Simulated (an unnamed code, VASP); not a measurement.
## Two plane-wave programs on Nb3Te8Mo

```xyz
12
Lattice="3.6617 0.0000 0.0000 -1.8309 3.1711 0.0000 0.0000 0.0000 29.3591" Properties=species:S:1:pos:R:3 pbc="T T T"
Nb    0.0000    2.1141   22.0115
Nb    0.0000    2.1141    7.3476
Nb    1.8309    1.0570    0.0000
Te    0.0000    2.1141   27.5089
Te    0.0000    2.1141   12.9093
Te    1.8309    1.0570   20.1557
Te    1.8309    1.0570    5.5002
Te    0.0000    2.1141    1.8502
Te    0.0000    2.1141   16.4498
Te    1.8309    1.0570   23.8589
Te    1.8309    1.0570    9.2034
Mo    1.8309    1.0570   14.6795
```

Alike in both runs: functional PBE; k mesh 6 × 6 × 1; occupations gaussian, width 0.1 eV; no spin polarisation.

The unnamed code relaxed the structure, and its values are those at the end. VASP's run is a single point on that final structure, the one shown.

|  | VASP | unnamed code |
| --- | --- | --- |
| version | VASP 6.6.1 | unnamed code |
| potentials or method | VASP PAW PBE potentials, release 64 (Nb_sv, Te, Mo_sv) | scalar-relativistic, plane waves, PAW |
| plane-wave cutoff (eV) | 520 | 420 |
| valence electrons in the cell | 101 | 181 |

|  | VASP | unnamed code | unnamed code less VASP |
| --- | --- | --- | --- |
| gap on the k mesh at the Fermi level (eV) | none | none | - |
| pressure (GPa) | -0.1 | -0.1 | +0.07 |
| rms of the force components (eV/Å) | 0.010 | 0.010 | +0.0002 |

A gap of «none» marks a metal or a gap that the smearing closes. With one functional, cell and mesh, what is left measures potentials, basis and numerics. VASP's potentials hold 101 valence electrons a cell and the unnamed code's 181, so a difference there can come from the potentials and not from the codes.

Spin-orbit coupling is off throughout.

How long it took:

- unnamed code: 82 s of wall time on 4 threads of an Intel Xeon at 2.5 GHz (Skylake/Cascade Lake), started by `dft run input.yaml --threads 4 --pin off --max-ram 8192MiB --backend cpu --events-out ev --progress --plain --runs-dir out`.

Each time is that of a single run on a host shared with other jobs, which can slow it. The unnamed code's time covers its whole relaxation, of 6 steps. The unnamed code was a development build. These times show the scale of the cost.
